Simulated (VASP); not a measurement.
**B16P16H (a cell with a defect): single point with PBE**

System: B16P16H (a cell with a defect).

```
CELL_PARAMETERS angstrom
-4.54810 4.54810 -4.54810
4.54810 4.54810 4.54810
4.54810 -4.54810 -4.54810
ATOMIC_POSITIONS crystal
B 0.00076 0.00035 0.00098
B 0.00076 0.25078 0.75057
B 0.00034 0.50014 0.50079
B 0.00035 0.75059 0.25036
B 0.25120 0.00034 0.75056
B 0.25014 0.24973 0.49973
B 0.25699 0.50014 0.25035
B 0.25014 0.74951 0.99994
B 0.50055 0.99993 0.50078
B 0.50055 0.25660 0.25036
B 0.50054 0.50013 0.00683
B 0.50055 0.75058 0.75015
B 0.75101 0.99994 0.25036
B 0.74992 0.24972 0.99993
B 0.75100 0.50014 0.75015
B 0.74406 0.74366 0.49387
P 0.00148 0.00107 0.75127
P 0.00056 0.25015 0.50036
P 0.99962 0.50015 0.25036
P 0.00056 0.75014 0.00035
P 0.25056 0.00015 0.50036
P 0.25012 0.24971 0.25035
P 0.25011 0.50014 0.99993
P 0.25055 0.75014 0.75036
P 0.50056 0.99921 0.25035
P 0.50055 0.24970 0.99992
P 0.50056 0.50015 0.74943
P 0.50054 0.75057 0.50078
P 0.75056 0.00014 0.00035
P 0.75055 0.25014 0.75035
P 0.75098 0.50014 0.50078
P 0.75098 0.75057 0.25035
H 0.50059 0.50015 0.25033
```

```yaml
Program: VASP 6.6.1
Task: single point
Functional: PBE
Potentials_or_basis: VASP PAW PBE potentials, release 64 (B, P, H)
Cutoff: 420 eV
k_mesh: 1 × 1 × 1, shifted
Occupations: fermi-dirac, width 0.01 eV
Spin: no spin polarisation
Dipole_correction: no
Charge: -1
Further_INCAR_settings: LREAL = Auto; ALGO = Normal; EDIFF = 1e-06; NBANDS = 86; NELECT = 130.0
```

```yaml
Largest_force: 0.006 eV/Å
```

Forces in eV/Å, atoms in the order of the input:
```
B    0.001  0.001 -0.001
B    0.000  0.000 -0.001
B    0.001  0.000  0.001
B   -0.001 -0.001  0.000
B    0.002  0.000  0.001
B   -0.002  0.000  0.001
B   -0.003  0.004 -0.003
B   -0.001 -0.001 -0.001
B   -0.001 -0.001 -0.001
B    0.003  0.003  0.004
B    0.004 -0.003 -0.003
B   -0.002  0.001  0.001
B    0.000 -0.002  0.001
B    0.001 -0.001  0.001
B    0.001  0.000  0.002
B   -0.003 -0.003  0.003
P    0.004  0.003 -0.004
P    0.000  0.001  0.000
P    0.003 -0.003  0.002
P    0.001  0.000  0.000
P    0.000  0.001  0.000
P   -0.001 -0.001  0.000
P    0.000  0.002  0.001
P    0.000  0.000  0.000
P   -0.002 -0.003 -0.004
P    0.000  0.000  0.000
P   -0.003  0.003  0.002
P    0.001  0.000  0.000
P    0.000  0.001  0.000
P    0.000 -0.001  0.000
P   -0.001  0.001 -0.002
P    0.000  0.001 -0.001
H    0.000  0.000  0.000
```

Levels at points of the mesh, in eV from the Fermi level:
```tsv
k point	band 62	band 63	band 64	band 65	band 66	band 67	band 68	band 69
(0.25, 0.25, 0.25)	-1.83	-1.83	-1.83	-0.29	1.68	1.68	1.68	1.70
```

Wall time 98 s on 1 thread of Intel(R) Xeon(R) Processor (Emerald Rapids), on a shared host, peak memory 0.39 GiB.

Caveat: the k points lie up to 0.98 Å⁻¹ apart, too coarse for converged energies, forces and pressures; the cell carries a net charge on a neutralising background, which shifts energy and pressure; the cell is charged against a uniform background, so pressure and absolute levels hang on convention.
